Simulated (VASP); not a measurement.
# MnSe2 in VASP: single point with LDA

Aim: the single point of MnSe2 with LDA.

All numbers are computed with VASP 6.6.1; they aren't measurements. Logs are shortened: lines on timing, memory, paths and dates and some standing lists are left out, and cuts for length are marked.

### 1 The cell of the first run

The cell holds a sublattice, 3 atoms: a = 3.926 Å, b = 3.926 Å, c = 7.462 Å, α = 105.25°, β = 105.25°, γ = 90.00°.

### 2 Single point, LDA, collinear spin, ferromagnetic start

INCAR reads:

```
ALGO = Normal
EDIFF = 1E-6
ENCUT = 400
GGA = CA
GGA_COMPAT = F
ISIF = 2
ISMEAR = 0
ISPIN = 2
LASPH = T
LCHARG = F
LMAXMIX = 4
LORBIT = 11
LREAL = F
LWAVE = F
MAGMOM = 3.57 1 1
NBANDS = 24
NELM = 200
PREC = Accurate
SIGMA = 0.1
```

KPOINTS reads:

```
k-points
0
Gamma
  8 8 8
```

POSCAR reads:

```
MnSe2
1.0
    0.0000000000     -3.9257134200      0.0000000000
    3.9257134200      0.0000000000      0.0000000000
   -1.9628567100      1.9628567100      6.9267024600
Mn Se
1 2
Direct
    0.2500000000      0.7500000000      0.5000000000
    0.3560366500      0.3560366500      0.7120733000
    0.6439633500      0.6439633500      0.2879267000
```

Potentials or basis: VASP PAW LDA potentials, release 64 (Mn_pv, Se).

Started as:

```sh
$ cat potpaw_LDA.64/Mn_pv/POTCAR potpaw_LDA.64/Se/POTCAR > POTCAR
$ mpirun -np 1 vasp_std > vasp.out
```

OUTCAR:

```text
EDIFF = 1E-6
   ENCUT = 400
   GGA = CA
   ISIF = 2
   ISMEAR = 0
   ISPIN = 2
   LASPH = T
   LORBIT = 11
   LREAL = F
   NELM = 200
   PREC = Accurate

 ion  position               nearest neighbor table
   1  0.250  0.750  0.500-   2 2.45   2 2.45   3 2.45   3 2.45
   2  0.356  0.356  0.712-   1 2.45   1 2.45
   3  0.644  0.644  0.288-   1 2.45   1 2.45

  LATTYP: Found a body centered tetragonal cell.
 ALAT       =     3.9257134200
 C/A-ratio  =     3.5288884944

  Lattice vectors:

 A1 = (  -1.9628567100,  -1.9628567100,  -6.9267024600)
 A2 = (   1.9628567100,   1.9628567100,  -6.9267024600)
 A3 = (   1.9628567100,  -1.9628567100,   6.9267024600)

Analysis of symmetry for initial positions (statically):
=====================================================================
 Subroutine PRICEL returns:
 Original cell was already a primitive cell.

 Routine SETGRP: Setting up the symmetry group for a
 body centered tetragonal supercell.

 Subroutine GETGRP returns: Found  8 space group operations
 (whereof  8 operations were pure point group operations)
 out of a pool of 16 trial point group operations.

The static configuration has the point symmetry D_2d.

Analysis of symmetry for dynamics (positions and initial velocities):
=====================================================================
 Subroutine PRICEL returns:
 Original cell was already a primitive cell.

 Routine SETGRP: Setting up the symmetry group for a
 body centered tetragonal supercell.

 Subroutine GETGRP returns: Found  8 space group operations
 (whereof  8 operations were pure point group operations)
 out of a pool of 16 trial point group operations.

The dynamic configuration has the point symmetry D_2d.

Analysis of structural, dynamic, and magnetic symmetry:
=====================================================================
 Subroutine PRICEL returns:
 Original cell was already a primitive cell.

 Routine SETGRP: Setting up the symmetry group for a
 body centered tetragonal supercell.

 Subroutine GETGRP returns: Found  8 space group operations
 (whereof  8 operations were pure point group operations)
 out of a pool of 16 trial point group operations.

The overall configuration has the point symmetry D_2d.

 Subroutine INISYM returns: Found  8 space group operations
 (whereof  8 operations are pure point group operations),
 and found     1 'primitive' translations

----------------------------------------------------------------------------------------

                                     Primitive cell

  volume of cell :     106.7490

  direct lattice vectors                    reciprocal lattice vectors
     0.000000000 -3.925713420  0.000000000     0.000000000 -0.254730769  0.072184420
     3.925713420  0.000000000  0.000000000     0.254730769  0.000000000  0.072184420
    -1.962856710  1.962856710  6.926702460     0.000000000  0.000000000  0.144368840

  length of vectors
     3.925713420  3.925713420  7.462226203     0.264760940  0.264760940  0.144368840

  position of ions in fractional coordinates (direct lattice)
     0.250000000  0.750000000  0.500000000
     0.356036650  0.356036650  0.712073300
     0.643963350  0.643963350  0.287926700

  ion indices of the primitive-cell ions
   primitive index   ion index
                 1           1
                 2           2
                 3           3

----------------------------------------------------------------------------------------

 KPOINTS: k-points

Automatic generation of k-mesh.
 Grid dimensions read from file:
 generate k-points for:    8    8    8

 Generating k-lattice:

  Cartesian coordinates                     Fractional coordinates (reciprocal lattice)
     0.000000000 -0.031841346  0.009023053     0.125000000  0.000000000  0.000000000
     0.031841346  0.000000000  0.009023053     0.000000000  0.125000000  0.000000000
     0.000000000  0.000000000  0.018046105     0.000000000  0.000000000  0.125000000

  Length of vectors
     0.033095118  0.033095118  0.018046105

  Shift w.r.t. Gamma in fractional coordinates (k-lattice)
     0.000000000  0.000000000  0.000000000

 Subroutine IBZKPT returns following result:
 ===========================================

 Found     59 irreducible k-points:

 Following reciprocal coordinates:
            Coordinates               Weight
  0.000000  0.000000  0.000000      1.000000
  0.125000  0.000000  0.000000      8.000000
  0.250000  0.000000  0.000000      8.000000
  0.375000  0.000000 -0.000000      8.000000
  0.500000  0.000000  0.000000      4.000000
  0.125000  0.125000  0.000000      8.000000
[... 16 lines left out ...]
  0.125000  0.000000  0.125000      8.000000
  0.250000  0.000000  0.125000      8.000000
 [... further k-points ...]
   k-points           NKPTS =     59   k-points in BZ     NKDIM =     59   number of bands    NBANDS=     24
   number of dos      NEDOS =    301   number of ions     NIONS =      3
   total plane-waves  NPLWV =  39200
   dimension x,y,z NGX =    28 NGY =   28 NGZ =   50
   dimension x,y,z NGXF=    56 NGYF=   56 NGZF=  100
   ions per type =               1   2
   NGX,Y,Z   is equivalent  to a cutoff of  11.86, 11.86, 11.14 a.u.
   NGXF,Y,Z  is equivalent  to a cutoff of  23.71, 23.71, 22.28 a.u.
 SYSTEM =  unknown system
   PREC   = accura    normal or accurate (medium, high low for compatibility)
   ISTART =      0    job   : 0-new  1-cont  2-samecut
   ICHARG =      2    charge: 1-file 2-atom 10-const
   ISPIN  =      2    spin polarized calculation?
   LNONCOLLINEAR =      F non collinear calculations
   LSORBIT =      F    spin-orbit coupling
   LASPH  =      T    aspherical Exc in radial PAW
   ENCUT  =  400.0 eV  29.40 Ry    5.42 a.u.   6.40  6.40 12.17*2*pi/ulx,y,z
   NELM   =    200;   NELMIN=  2; NELMDL= -5     # of ELM steps
   EDIFF  = 0.1E-05   stopping-criterion for ELM
   LREAL  =      F    real-space projection
   EDIFFG = 0.1E-04   stopping-criterion for IOM
   NSW    =      0    number of steps for IOM
   IBRION =     -1    ionic relax: 0-MD 1-quasi-New 2-CG
   NFREE  =      0    steps in history (QN), initial steepest desc. (CG)
   ISIF   =      2    stress and relaxation
   ISYM   =      2    0-nonsym 1-usesym 2-fastsym
   POTIM  = 0.5000    time-step for ionic-motion
   TEBEG  =    0.0;   TEEND  =   0.0 temperature during run
   PSTRESS=    0.0 pullay stress
   NELECT =      25.0000    total number of electrons
   NUPDOWN=      -1.0000    fix difference up-down
   EMIN   =  10.00;   EMAX   =-10.00  energy-range for DOS
   EFERMI =   0.00;   METHOD = LEGACY
   ISMEAR =     0;   SIGMA  =   0.10  broadening in eV -4-tet -1-fermi 0-gaus
   EFERMI_NEDOS =   21; number of points for ismear=-14 and -15
   IALGO  =     38    algorithm
   IMIX   =      4    mixing-type and parameters
     AMIX     =   0.40;   BMIX     =  1.00
     AMIX_MAG =   1.60;   BMIX_MAG =  1.00
  volume/ion in A,a.u.               =      35.58       240.13
  Fermi-wavevector in a.u.,A,eV,Ry     =   1.009099  1.906920 13.854540  1.018280
  Thomas-Fermi vector in A             =   2.142006
   LORBIT       =     11    0 simple, 1 ext, 2 COOP (PROOUT), +10 PAW based schemes
   GGA     = CA    functional components
   LHFCALC =     F    Hartree Fock is set to
   AEXX    =    0.0000 exact exchange contribution
   IVDW    =     0    specifies the selected vdW correction
   LEPSILON=     F    determine dielectric tensor
   LRPA    =     F    only Hartree local field effects (RPA)
 spin polarized calculation
 Gauss-broadening in eV      SIGMA  =   0.10
  energy-cutoff  :      400.00
  volume of cell :      106.75
 maximum number of plane-waves:      1962
 NGX is ok and might be reduce to    28

 number of electron      25.0000004 magnetization       3.0000767

 Free energy of the ion-electron system (eV)
  ---------------------------------------------------
  ext. energy  EPLUGINS =         0.00000000
  ---------------------------------------------------
  free energy    TOTEN  =       -17.32555974 eV

  energy without entropy =      -17.31220507  energy(sigma->0) =      -17.31888241

 E-fermi :  -0.0402     XC(G=0):  -7.8107

 val. band max:       -0.0467423129   @ k =   0.3750   0.0000   0.2500
 cond. band min:      -0.0266738178   @ k =  -0.2500   0.1250   0.0000
 fundamental gap:      0.0200684951
 Fermi energy:        -0.0401834195

 spin component 1

 k-point     1 :       0.0000    0.0000    0.0000
  band No.  band energies     occupation
      1     -49.5690      1.00000
      2     -49.4206      1.00000
      3     -49.4206      1.00000
      4     -12.5277      1.00000
      5     -11.9347      1.00000
      6      -3.7111      1.00000
[... 16 lines left out ...]
     23       9.2887      0.00000
     24       9.5323      0.00000
[... 598 lines left out ...]
      2     -49.4217      1.00000
      3     -49.4206      1.00000
      4     -12.3082      1.00000
      5     -11.9214      1.00000
      6      -3.6198      1.00000
[... 16 lines left out ...]
     23       9.4411      0.00000
     24       9.6886      0.00000

 [... further k-points ...]

 spin component 2

 k-point     1 :       0.0000    0.0000    0.0000
  band No.  band energies     occupation
      1     -46.3422      1.00000
      2     -46.2852      1.00000
      3     -46.2852      1.00000
      4     -12.6073      1.00000
      5     -12.0427      1.00000
      6      -3.3251      1.00000
[... 16 lines left out ...]
     23       9.6545      0.00000
     24       9.7638      0.00000
[... 598 lines left out ...]
      2     -46.2867      1.00000
      3     -46.2852      1.00000
      4     -12.3949      1.00000
      5     -12.0294      1.00000
      6      -3.1439      1.00000
[... 16 lines left out ...]
     23       9.5616      0.00000
     24       9.8426      0.00000

 [... further k-points ...]

------------------------ aborting loop because EDIFF is reached ----------------------------------------

  FORCE on cell =-STRESS in cart. coord.  units (eV):
  Direction    XX          YY          ZZ          XY          YZ          ZX
  --------------------------------------------------------------------------------------
  -------------------------------------------------------------------------------------
  Total       -5.2753113     -5.2753113     -5.7017403      0.0000000      0.0000000      0.0000000
  in kB      -79.1762546    -79.1762546    -85.5764553      0.0000000      0.0000000      0.0000000
  external PRESSURE =     -81.3096548 kB  Pullay stress =       0.0000000 kB

 VOLUME and BASIS-vectors are now :
 -----------------------------------------------------------------------------
  energy-cutoff  :      400.00
  volume of cell :      106.75
      direct lattice vectors                 reciprocal lattice vectors
     0.000000000 -3.925713420  0.000000000     0.000000000 -0.254730769  0.072184420
     3.925713420  0.000000000  0.000000000     0.254730769  0.000000000  0.072184420
    -1.962856710  1.962856710  6.926702460     0.000000000  0.000000000  0.144368840

 POSITION                                       TOTAL-FORCE (eV/Angst)
 -----------------------------------------------------------------------------------
      1.96286      0.00000      3.46335         0.000000      0.000000      0.000000
      0.00000      0.00000      4.93232         0.000000     -0.000000     -1.500943
      1.96286     -1.96286      1.99438        -0.000000      0.000000      1.500943
 -----------------------------------------------------------------------------------
    total drift:                               -0.000015     -0.000015     -0.000000

  FREE ENERGIE OF THE ION-ELECTRON SYSTEM (eV)
  ---------------------------------------------------
  free  energy   TOTEN  =       -17.3255597404 eV

  energy  without entropy=      -17.3122050709  energy(sigma->0) =      -17.31888241

 total charge

# of ion       s       p       d       tot
------------------------------------------
    1        0.305   6.219   4.935  11.459
    2        1.480   2.241   0.021   3.742
    3        1.480   2.241   0.021   3.742
--------------------------------------------------
tot          3.265  10.700   4.978  18.942

 magnetization (x)

# of ion       s       p       d       tot
------------------------------------------
    1        0.030   0.033   3.154   3.218
    2        0.000  -0.170   0.008  -0.162
    3        0.000  -0.170   0.008  -0.162
--------------------------------------------------
tot          0.031  -0.306   3.170   2.894
```

Run time: 3.1 min. Hardware: 1 thread of Intel Xeon (Emerald Rapids), shared host; peak memory 0.28 GiB.

What came out:

```
Free energy                                           : -17.3256 eV
Pressure                                              : -8.1 GPa
Largest force                                         : 1.501 eV/Å
Band gap on the k mesh                                : zero (filled and empty bands overlap)
Net moment                                            : 3.00 μB per cell
Site moments                                          : Mn +3.22; Se -0.16 μB
Valence electrons inside the program's atomic spheres : Mn 11.46; Se 3.74
```

Forces in eV/Å, atoms in the order of the input:
```
Mn   0.000  0.000  0.000
Se   0.000  0.000 -1.501
Se   0.000  0.000  1.501
```

Caveat: semilocal functionals often make such compounds metallic where correlation or magnetic order opens a gap, which also shifts bond lengths.

The gap in the log of VASP goes by the Fermi energy; the results here count the filled bands.